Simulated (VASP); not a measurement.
# Ba in VASP: single point with PBE

Aim: the single point of Ba with PBE.

Everything below comes from runs of VASP 6.6.1. Logs are shortened: lines on timing, memory, paths and dates and some standing lists are left out, and cuts for length are marked.

## 1. The cell of the first run

The cell holds a sublattice, 1 atom: a = 4.334 Å, b = 4.334 Å, c = 5.189 Å, α = 90.00°, β = 90.00°, γ = 120.00°.

## 2. Single point, PBE

File INCAR:

```
SYSTEM = Ba
PREC     = Accurate       ! precision mode
ENCUT    = 400            ! plane-wave cutoff, eV
EDIFF    = 1E-6           ! SCF threshold, eV
ISMEAR   = 0              ! smearing method
SIGMA    = 0.1            ! smearing width, eV
LREAL    = .False.        ! projectors in reciprocal space
LASPH    = .True.         ! aspherical terms in the spheres
NELM     = 120            ! most SCF steps
ALGO     = Normal         ! electronic algorithm
ISIF     = 2              ! what is computed and relaxed
LWAVE    = .False.        ! write WAVECAR
LCHARG   = .False.        ! write CHGCAR
GGA      = PE             ! functional
NBANDS   = 11             ! bands
GGA_COMPAT= .False.
```

File KPOINTS:

```
Automatic mesh
0
Gamma
  9 9 8
  0 0 0
```

File POSCAR:

```
Ba
1.0
    4.3344000000      0.0000000000      0.0000000000
   -2.1672000000      3.7537005102      0.0000000000
    0.0000000000      0.0000000000      5.1895000000
Ba
1
Direct
    0.0000000000      0.0000000000      0.0000000000
```

Potentials or basis: VASP PAW PBE potentials, release 64 (Ba_sv).

On the command line:

```bash
> cat potpaw_PBE.64/Ba_sv/POTCAR > POTCAR
> mpirun -np 1 vasp_std > vasp.out
```

OUTCAR:

```text
SYSTEM = Ba
   PREC = Accurate
   ENCUT = 400
   EDIFF = 1E-6
   ISMEAR = 0
   LREAL = .False.
   LASPH = .True.
   NELM = 120
   ISIF = 2
   GGA = PE

 ion  position               nearest neighbor table
   1  0.000  0.000  0.000-

  LATTYP: Found a hexagonal cell.
 ALAT       =     4.3344000000
 C/A-ratio  =     1.1972822075

  Lattice vectors:

 A1 = (   4.3344000000,   0.0000000000,   0.0000000000)
 A2 = (  -2.1672000000,   3.7537005102,   0.0000000000)
 A3 = (   0.0000000000,   0.0000000000,   5.1895000000)

Analysis of symmetry for initial positions (statically):
=====================================================================
 Subroutine PRICEL returns:
 Original cell was already a primitive cell.

 Routine SETGRP: Setting up the symmetry group for a
 hexagonal supercell.

 Subroutine GETGRP returns: Found 24 space group operations
 (whereof 24 operations were pure point group operations)
 out of a pool of 24 trial point group operations.

The static configuration has the point symmetry D_6h.

Analysis of symmetry for dynamics (positions and initial velocities):
=====================================================================
 Subroutine PRICEL returns:
 Original cell was already a primitive cell.

 Routine SETGRP: Setting up the symmetry group for a
 hexagonal supercell.

 Subroutine GETGRP returns: Found 24 space group operations
 (whereof 24 operations were pure point group operations)
 out of a pool of 24 trial point group operations.

The dynamic configuration has the point symmetry D_6h.

 Subroutine INISYM returns: Found 24 space group operations
 (whereof 24 operations are pure point group operations),
 and found     1 'primitive' translations

----------------------------------------------------------------------------------------

                                     Primitive cell

  volume of cell :      84.4334

  direct lattice vectors                    reciprocal lattice vectors
     4.334400000  0.000000000  0.000000000     0.230712440  0.133201889  0.000000000
    -2.167200000  3.753700510  0.000000000     0.000000000  0.266403779  0.000000000
     0.000000000  0.000000000  5.189500000     0.000000000  0.000000000  0.192696792

  length of vectors
     4.334400000  4.334400000  5.189500000     0.266403779  0.266403779  0.192696792

  position of ions in fractional coordinates (direct lattice)
     0.000000000  0.000000000  0.000000000

  ion indices of the primitive-cell ions
[... 80 lines left out ...]
   ISIF   =      2    stress and relaxation
   ISYM   =      2    0-nonsym 1-usesym 2-fastsym
   POTIM  = 0.5000    time-step for ionic-motion
   TEBEG  =    0.0;   TEEND  =   0.0 temperature during run
   PSTRESS=    0.0 pullay stress
   NELECT =      10.0000    total number of electrons
   NUPDOWN=      -1.0000    fix difference up-down
   EMIN   =  10.00;   EMAX   =-10.00  energy-range for DOS
   EFERMI =   0.00;   METHOD = LEGACY
   ISMEAR =     0;   SIGMA  =   0.10  broadening in eV -4-tet -1-fermi 0-gaus
   EFERMI_NEDOS =   21; number of points for ismear=-14 and -15
   IALGO  =     38    algorithm
   IMIX   =      4    mixing-type and parameters
     AMIX     =   0.40;   BMIX     =  1.00
     AMIX_MAG =   1.60;   BMIX_MAG =  1.00
  volume/ion in A,a.u.               =      84.43       569.78
  Fermi-wavevector in a.u.,A,eV,Ry     =   0.803964  1.519272  8.794244  0.646359
  Thomas-Fermi vector in A             =   1.911931
   LORBIT       =      0    0 simple, 1 ext, 2 COOP (PROOUT), +10 PAW based schemes
   GGA     = PE    functional components
   LHFCALC =     F    Hartree Fock is set to
   AEXX    =    0.0000 exact exchange contribution
   IVDW    =     0    specifies the selected vdW correction
   LEPSILON=     F    determine dielectric tensor
   LRPA    =     F    only Hartree local field effects (RPA)
 non-spin polarized calculation
 Gauss-broadening in eV      SIGMA  =   0.10
  energy-cutoff  :      400.00
  volume of cell :       84.43
 maximum number of plane-waves:      1555
   NGX = 15   NGY = 15   NGZ = 17

 number of electron      10.0000000 magnetization

 number of electron       9.9999999 magnetization

 Free energy of the ion-electron system (eV)
  ---------------------------------------------------
  ext. energy  EPLUGINS =         0.00000000
  ---------------------------------------------------
  free energy    TOTEN  =        -1.51066537 eV

  energy without entropy =       -1.49854554  energy(sigma->0) =       -1.50460545

 E-fermi :   0.7084     XC(G=0):  -6.4471

 val. band max:        0.7076050968   @ k =   0.3333   0.2222   0.0000
 cond. band min:       0.7136411818   @ k =   0.1111   0.0000   0.3750
 fundamental gap:      0.0060360849
 Fermi energy:         0.7084093955

 k-point     1 :       0.0000    0.0000    0.0000
  band No.  band energies     occupation
      1     -28.6125      2.00000
      2     -13.7979      2.00000
      3     -13.5198      2.00000
      4     -13.5198      2.00000
      5      -1.7234      2.00000
      6       0.8583      0.03397
      7       2.4441      0.00000
      8       2.4441      0.00000
      9       4.3884      0.00000
     10       4.3884      0.00000
     11       4.6055      0.00000
[... 309 lines left out ...]
 k-point    24 :       0.3333    0.3333    0.1250
  band No.  band energies     occupation
      1     -28.5694      2.00000
      2     -13.8341      2.00000
      3     -13.8341      2.00000
      4     -13.7350      2.00000
      5       1.2637      0.00000
      6       1.2637      0.00000
      7       1.8711      0.00000
      8       2.3268      0.00000
      9       2.3268      0.00000
     10       4.9486      0.00000
     11       5.4527      0.00000

 [... further k-points ...]

------------------------ aborting loop because EDIFF is reached ----------------------------------------

  FORCE on cell =-STRESS in cart. coord.  units (eV):
  Direction    XX          YY          ZZ          XY          YZ          ZX
  --------------------------------------------------------------------------------------
  -------------------------------------------------------------------------------------
  Total        0.0839191      0.0839191     -1.0588622      0.0000000      0.0000000      0.0000000
  in kB        1.5924180      1.5924180    -20.0925901      0.0000000      0.0000000      0.0000000
  external PRESSURE =      -5.6359180 kB  Pullay stress =       0.0000000 kB

 VOLUME and BASIS-vectors are now :
 -----------------------------------------------------------------------------
  energy-cutoff  :      400.00
  volume of cell :       84.43
      direct lattice vectors                 reciprocal lattice vectors
     4.334400000  0.000000000  0.000000000     0.230712440  0.133201889  0.000000000
    -2.167200000  3.753700510  0.000000000     0.000000000  0.266403779  0.000000000
     0.000000000  0.000000000  5.189500000     0.000000000  0.000000000  0.192696792

 POSITION                                       TOTAL-FORCE (eV/Angst)
 -----------------------------------------------------------------------------------
      0.00000      0.00000      0.00000         0.000000      0.000000      0.000000
 -----------------------------------------------------------------------------------
    total drift:                                0.000000      0.000000     -0.000000

  FREE ENERGIE OF THE ION-ELECTRON SYSTEM (eV)
  ---------------------------------------------------
  free  energy   TOTEN  =        -1.5106653657 eV

  energy  without entropy=       -1.4985455355  energy(sigma->0) =       -1.50460545
```

Wall time 24 s (1 thread of AMD EPYC 7R13, shared host); peak memory 0.16 GiB.

What came out:

* Free energy: -1.5107 eV
* Pressure: -0.6 GPa
* Band gap on the k mesh: zero (bands 5 and 6 overlap by 0.77 eV)

Caveat: spin-orbit coupling is left out, which moves the levels of the heavy elements.
